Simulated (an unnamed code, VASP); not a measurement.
## Two plane-wave programs on Si

File INCAR:

```
ALGO = Normal
EDIFF = 1E-7
ENCUT = 520
ISIF = 2
ISMEAR = 0
LASPH = T
LCHARG = F
LREAL = F
LWAVE = F
NBANDS = 16
NELM = 100
PREC = Accurate
SIGMA = 0.03
```

KPOINTS

```
k-points
0
Gamma
  12 12 6
```

The input POSCAR:

```
Si
1.0
    3.7054125847      0.0000000000      0.0000000000
   -1.8527062924      3.2089814298      0.0000000000
    0.0000000000      0.0000000000      6.6197195825
Si
4
Direct
    0.3333333333      0.6666666667      0.0630360460
    0.6666666667      0.3333333333      0.5630360460
    0.3333333333      0.6666666667      0.4369639540
    0.6666666667      0.3333333333      0.9369639540
```

Input for the unnamed code:

```yaml
crystal:
  lattice:
    - [3.7054125847, 0.0, 0.0]
    - [-1.8527062924, 3.2089814298, 0.0]
    - [0.0, 0.0, 6.6197195825]
  atoms:
    - { symbol: Si, position: [0.3333333333, 0.6666666667, 0.063036046] }
    - { symbol: Si, position: [0.6666666667, 0.3333333333, 0.563036046] }
    - { symbol: Si, position: [0.3333333333, 0.6666666667, 0.436963954] }
    - { symbol: Si, position: [0.6666666667, 0.3333333333, 0.936963954] }
basis:
  ecutwfc: 420
kpoints:
  mp_grid: { grid: [12, 12, 6] }
hamiltonian:
  xc: lda
  pseudopotentials: { kind: paw, paw: { folder: soft_1 } }
scf:
  occupations: { method: gaussian, width: 0.03 }
output:
  forces: true
  stress: true
  eigenvalues: true
```

Alike in both runs: task single point; functional LDA; k mesh 12 × 12 × 6; occupations gaussian, width 0.03 eV; no spin polarisation.

|  | VASP | unnamed code |
| --- | --- | --- |
| version | VASP 6.6.1 | unnamed code |
| potentials or method | VASP PAW LDA potentials, release 64 (Si), cutoff 520 eV | scalar-relativistic, plane waves, PAW |
| valence electrons in the cell | 16 | 16 |

The unnamed code gave:

```
gap on the k mesh at the Fermi level (eV)                     : 0.39
least direct gap on the mesh (eV)                             : 0.95
pressure (GPa)                                                : 0.7
traceless stress, the component that is largest in VASP (GPa) : -10.54
rms of the force components (eV/Å)                            : 0.383
```

**Question.** Estimate VASP's values.

**Answer.** gap on the k mesh at the Fermi level (eV): 0.39; least direct gap on the mesh (eV): 0.95; pressure (GPa): 0.8; traceless stress, the component that is largest in VASP (GPa): -10.61; rms of the force components (eV/Å): 0.384.

LDA's correlation is that of Perdew and Zunger in VASP and of Perdew and Wang (1992) in the unnamed code. Atom by atom the forces differ by 0.001 eV/Å (rms over components).

Run times:

|  | unnamed code | VASP |
| --- | --- | --- |
| wall time | 4.2 s | not given |
| run on | 2 threads | 1 core |
| processor | Arm Neoverse N1 | Intel Xeon 6975P-C |
| launch command | `dft run input.yaml --threads 2 --pin off --max-ram 4096MiB --backend cpu --events-out ev --progress --plain --runs-dir out` | `mpirun -np 1 vasp_std > vasp.out` |

Each time is that of a single run on a host shared with other jobs, which can slow it. A run may also have computed things that aren't shown. The unnamed code was a development build. These times show the scale of the cost.
